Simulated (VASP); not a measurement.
# SnTe2 (P6_3mc) in VASP: single point with PBE+D3(BJ)

Aim: the single point of SnTe2 with PBE+D3(BJ).

Everything below comes from runs of VASP 6.6.1. Logs are shortened: lines on timing, memory, paths and dates and some standing lists are left out, and cuts for length are marked.

### 1 The cell of the first run

Symmetry: P6_3mc, No. 186, hexagonal system. Conventional cell: a = 4.191 Å, b = 4.191 Å, c = 12.016 Å, α = 90.00°, β = 90.00°, γ = 120.00°. Sn (site symmetry 3m) has 6 Te at 2.99 to 3.02 Å within 3.9 Å. Te (site symmetry 3m) has 3 Sn at 2.99 Å and 3 Te at 3.44 Å within 3.9 Å. Within 4.0 Å of Te (site symmetry 3m) lie 3 Sn at 3.02 Å and 3 Te at 3.44 Å.

### 2 Single point, PBE+D3(BJ)

Input file INCAR:

```
PREC = Accurate ; ENCUT = 520
EDIFF = 1E-6 ; ISMEAR = 0
SIGMA = 0.1 ; LREAL = F
LASPH = T ; NELM = 60
ALGO = Normal ; ISIF = 2
LWAVE = F ; LCHARG = T
GGA = PE ; IVDW = 12
LELF = T ; LVHAR = T
NBANDS = 35
```

Input file KPOINTS:

```
regular mesh
0
Gamma
  12 12 4
```

Input file POSCAR:

```
SnTe2
1.0
    4.1910939796      0.0000000000      0.0000000000
   -2.0955469898      3.6295938560      0.0000000000
    0.0000000000      0.0000000000     12.0158785012
Sn Te
2 4
Direct
    0.3333333333      0.6666666667      0.1202107913
    0.6666666667      0.3333333333      0.6202107913
    0.6666666667      0.3333333333      0.9743186651
    0.0000000000      0.0000000000      0.2712600936
    0.3333333333      0.6666666667      0.4743186651
    0.0000000000      0.0000000000      0.7712600936
```

Potentials or basis: VASP PAW PBE potentials, release 64 (Sn_d, Te).

Run with:

```
$ cat potpaw_PBE.64/Sn_d/POTCAR potpaw_PBE.64/Te/POTCAR > POTCAR
$ mpirun -np 1 vasp_std > vasp.out
```

OUTCAR:

```text
PREC = Accurate
   ENCUT = 520
   EDIFF = 1E-6
   ISMEAR = 0
   LREAL = F
   LASPH = T
   NELM = 60
   ISIF = 2
   GGA = PE
   IVDW = 12
 IVDW          = 12

 ion  position               nearest neighbor table
   1  0.333  0.667  0.120-   3 2.99   3 2.99   3 2.99   4 3.02   4 3.02   4 3.02
   2  0.667  0.333  0.620-   5 2.99   5 2.99   5 2.99   6 3.02   6 3.02   6 3.02
   3  0.667  0.333  0.974-   1 2.99   1 2.99   1 2.99   6 3.44   6 3.44   6 3.44
   4  0.000  0.000  0.271-   1 3.02   1 3.02   1 3.02   5 3.44   5 3.44   5 3.44
   5  0.333  0.667  0.474-   2 2.99   2 2.99   2 2.99   4 3.44   4 3.44   4 3.44
   6  0.000  0.000  0.771-   2 3.02   2 3.02   2 3.02   3 3.44   3 3.44   3 3.44

  LATTYP: Found a hexagonal cell.
 ALAT       =     4.1910939796
 C/A-ratio  =     2.8670028779

  Lattice vectors:

 A1 = (   4.1910939796,   0.0000000000,   0.0000000000)
 A2 = (  -2.0955469898,   3.6295938560,   0.0000000000)
 A3 = (   0.0000000000,   0.0000000000,  12.0158785012)

Analysis of symmetry for initial positions (statically):
=====================================================================
 Subroutine PRICEL returns:
 Original cell was already a primitive cell.

 Routine SETGRP: Setting up the symmetry group for a
 hexagonal supercell.

 Subroutine GETGRP returns: Found 12 space group operations
 (whereof  6 operations were pure point group operations)
 out of a pool of 24 trial point group operations.

The static configuration has the point symmetry C_3v.
 The point group associated with its full space group is C_6v.

Analysis of symmetry for dynamics (positions and initial velocities):
=====================================================================
 Subroutine PRICEL returns:
 Original cell was already a primitive cell.

 Routine SETGRP: Setting up the symmetry group for a
 hexagonal supercell.

 Subroutine GETGRP returns: Found 12 space group operations
 (whereof  6 operations were pure point group operations)
 out of a pool of 24 trial point group operations.

The dynamic configuration has the point symmetry C_3v.
 The point group associated with its full space group is C_6v.

 Subroutine INISYM returns: Found 12 space group operations
 (whereof  6 operations are pure point group operations),
 and found     1 'primitive' translations

----------------------------------------------------------------------------------------

                                     Primitive cell

[... 102 lines left out ...]
   IBRION =     -1    ionic relax: 0-MD 1-quasi-New 2-CG
   NFREE  =      0    steps in history (QN), initial steepest desc. (CG)
   ISIF   =      2    stress and relaxation
   ISYM   =      2    0-nonsym 1-usesym 2-fastsym
   POTIM  = 0.5000    time-step for ionic-motion
   TEBEG  =    0.0;   TEEND  =   0.0 temperature during run
   PSTRESS=    0.0 pullay stress
   NELECT =      52.0000    total number of electrons
   NUPDOWN=      -1.0000    fix difference up-down
   EMIN   =  10.00;   EMAX   =-10.00  energy-range for DOS
   EFERMI =   0.00;   METHOD = LEGACY
   ISMEAR =     0;   SIGMA  =   0.10  broadening in eV -4-tet -1-fermi 0-gaus
   EFERMI_NEDOS =   21; number of points for ismear=-14 and -15
   IALGO  =     38    algorithm
   IMIX   =      4    mixing-type and parameters
     AMIX     =   0.40;   BMIX     =  1.00
     AMIX_MAG =   1.60;   BMIX_MAG =  1.00
  volume/ion in A,a.u.               =      30.46       205.58
  Fermi-wavevector in a.u.,A,eV,Ry     =   1.076702  2.034672 15.773068  1.159288
  Thomas-Fermi vector in A             =   2.212594
   LORBIT       =      0    0 simple, 1 ext, 2 COOP (PROOUT), +10 PAW based schemes
   GGA     = PE    functional components
   LHFCALC =     F    Hartree Fock is set to
   AEXX    =    0.0000 exact exchange contribution
   IVDW    =    12    specifies the selected vdW correction
   LEPSILON=     F    determine dielectric tensor
   LRPA    =     F    only Hartree local field effects (RPA)
 non-spin polarized calculation
 Gauss-broadening in eV      SIGMA  =   0.10
  energy-cutoff  :      520.00
  volume of cell :      182.79
 maximum number of plane-waves:      4962
 NGX is ok and might be reduce to    32
   NGX = 15   NGY = 15   NGZ = 45

 number of electron      51.9999991 magnetization

 Free energy of the ion-electron system (eV)
  ---------------------------------------------------
  ext. energy  EPLUGINS =         0.00000000
  ---------------------------------------------------
  free energy    TOTEN  =       -20.81676574 eV

  energy without entropy =      -20.80244802  energy(sigma->0) =      -20.80960688

 E-fermi :   6.7420     XC(G=0):  -9.5979

 val. band max:        6.7122360653   @ k =   0.2500   0.0000   0.0000
 cond. band min:       6.7546865438   @ k =   0.2500   0.1667   0.0000
 fundamental gap:      0.0424504785
 Fermi energy:         6.7419508798

 k-point     1 :       0.0000    0.0000    0.0000
  band No.  band energies     occupation
      1     -14.8337      2.00000
      2     -14.8337      2.00000
      3     -14.8337      2.00000
      4     -14.8337      2.00000
      5     -14.8143      2.00000
      6     -14.8141      2.00000
[... 901 lines left out ...]
     34      10.9757      0.00000
     35      11.7174      0.00000

 [... further k-points ...]

------------------------ aborting loop because EDIFF is reached ----------------------------------------

 Edisp (eV)   -2.60580

 E8    (eV) :    -1.2161

  FORCE on cell =-STRESS in cart. coord.  units (eV):
  Direction    XX          YY          ZZ          XY          YZ          ZX
  --------------------------------------------------------------------------------------
  -------------------------------------------------------------------------------------
  Total      -0.02605    -0.02605    -0.02304     0.00000     0.00000     0.00000
  in kB      -0.22832    -0.22832    -0.20197     0.00000     0.00000     0.00000
  external pressure =       -0.22 kB  Pullay stress =        0.00 kB

 VOLUME and BASIS-vectors are now :
 -----------------------------------------------------------------------------
  energy-cutoff  :      520.00
  volume of cell :      182.79
      direct lattice vectors                 reciprocal lattice vectors
     4.191093980  0.000000000  0.000000000     0.238601187  0.137756460  0.000000000
    -2.095546990  3.629593856  0.000000000     0.000000000  0.275512920  0.000000000
     0.000000000  0.000000000 12.015878501     0.000000000  0.000000000  0.083223212

 POSITION                                       TOTAL-FORCE (eV/Angst)
 -----------------------------------------------------------------------------------
     -0.00000      2.41973      1.44444        -0.000000      0.000000      0.000489
      2.09555      1.20986      7.45238         0.000000     -0.000000      0.000489
      2.09555      1.20986     11.70729        -0.000000      0.000000     -0.013066
      0.00000      0.00000      3.25943        -0.000000      0.000000      0.012577
     -0.00000      2.41973      5.69936        -0.000000      0.000000     -0.013066
      0.00000      0.00000      9.26737        -0.000000      0.000000      0.012577
 -----------------------------------------------------------------------------------
    total drift:                               -0.000000      0.000000      0.002191

  FREE ENERGIE OF THE ION-ELECTRON SYSTEM (eV)
  ---------------------------------------------------
  free  energy   TOTEN  =       -23.4225644486 eV

  energy  without entropy=      -23.4082467293  energy(sigma->0) =      -23.41540559
```

OSZICAR:

```text
N       E                     dE             d eps       ncg     rms          rms(c)
DAV:   1     0.451612377430E+03    0.45161E+03   -0.22717E+04  4023   0.161E+03
DAV:   2     0.451484234575E+02   -0.40646E+03   -0.39233E+03  4046   0.412E+02
DAV:   3    -0.173408314496E+02   -0.62489E+02   -0.60886E+02  4830   0.149E+02
DAV:   4    -0.207474239547E+02   -0.34066E+01   -0.33679E+01  4717   0.355E+01
DAV:   5    -0.208655410800E+02   -0.11812E+00   -0.11796E+00  5662   0.718E+00    0.110E+01
DAV:   6    -0.208157926207E+02    0.49748E-01   -0.13334E-01  5219   0.319E+00    0.719E+00
DAV:   7    -0.208198171477E+02   -0.40245E-02   -0.11418E-01  4880   0.219E+00    0.109E+00
DAV:   8    -0.208164847189E+02    0.33324E-02   -0.14740E-02  4711   0.994E-01    0.290E-01
DAV:   9    -0.208166347302E+02   -0.15001E-03   -0.12385E-03  5080   0.187E-01    0.150E-01
DAV:  10    -0.208167239237E+02   -0.89194E-04   -0.16676E-04  5360   0.720E-02    0.494E-02
DAV:  11    -0.208167654338E+02   -0.41510E-04   -0.91439E-05  4715   0.590E-02    0.180E-02
DAV:  12    -0.208167657424E+02   -0.30861E-06   -0.58488E-06  4408   0.145E-02
   1 F= -.23422564E+02 E0= -.23415406E+02  d E =-.143177E-01
```

Run time: 8.9 min. Hardware: 1 thread of Intel Xeon (Emerald Rapids), shared host; peak memory 0.49 GiB.

Results:

```yaml
Free_energy: -23.4226 eV
Pressure: 0.0 GPa
Largest_force: 0.013 eV/Å
Band_gap_on_the_k_mesh: zero (bands 26 and 27 overlap by 0.62 eV)
Dispersion_energy_per_atom: -0.434 eV
```

Forces in eV/Å, atoms in the order of the input:
```
Sn   0.000  0.000  0.000
Sn   0.000  0.000  0.000
Te   0.000  0.000 -0.013
Te   0.000  0.000  0.013
Te   0.000  0.000 -0.013
Te   0.000  0.000  0.013
```

Levels at points of the mesh, in eV from the Fermi level:
```csv
k point,band 22,band 23,band 24,band 25,band 26,band 27,band 28,band 29,band 30,band 31
"(0.00, 0.00, 0.00)",-0.76,-0.76,-0.29,-0.26,-0.26,-0.10,1.84,2.26,2.46,2.46
"(0.50, 0.00, 0.00)",-2.23,-1.84,-1.41,-0.83,-0.44,-0.15,0.06,2.61,2.83,3.24
"(0.00, 0.00, 0.50)",-1.30,-0.48,-0.48,-0.48,-0.48,1.07,1.07,2.52,2.52,2.72
"(0.50, 0.00, 0.50)",-2.78,-2.07,-2.07,-0.91,-0.91,0.36,0.36,2.42,2.42,3.81
```

Caveat: semilocal functionals underestimate gaps, and a narrow one can read as zero; spin-orbit coupling is left out, which moves the levels of the heavy elements.

The gap in the log of VASP goes by the Fermi energy; the results here count the filled bands.